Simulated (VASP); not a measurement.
A run of VASP 6.6.1:

File INCAR:

```
PREC = Accurate
ENCUT = 400
EDIFF = 1E-6
ISMEAR = 0
SIGMA = 0.1
LREAL = False
LASPH = True
NELM = 120
ALGO = Normal
ISIF = 2
LWAVE = False
LCHARG = True
LDIPOL = True
IDIPOL = 3
DIPOL = 0.5 0.5 0.300
GGA = PE
LELF = True
LVHAR = True
LVACPOTAV = True
NBANDS = 19
GGA_COMPAT = False
NELMDL = -8
```

The input KPOINTS:

```
regular mesh
0
Gamma
  20 20 1
```

File POSCAR:

```
Cr
1.0
    2.8339103720      0.0000000000      0.0000000000
    0.0000000000      2.8339103720      0.0000000000
    0.0000000000      0.0000000000     26.6839001600
Cr
2
Direct
    0.0000000000      0.5000000000      0.2810182275
    0.5000000000      0.0000000000      0.3185942693
```

Potentials or basis: VASP PAW PBE potentials, release 64 (Cr_pv).

The run is started by

```bash
$ cat potpaw_PBE.64/Cr_pv/POTCAR > POTCAR
$ mpirun -np 1 vasp_std > vasp.out
```

Hardware: 1 thread of Intel(R) Xeon(R) Processor (Emerald Rapids), with other jobs on the host.

Problem. Estimate the wall time of this run.

Solution. Wall time 3.2 min on 1 thread of Intel(R) Xeon(R) Processor (Emerald Rapids) (shared host), peak memory 0.32 GiB. Counts: scf iterations 26, k points 66.
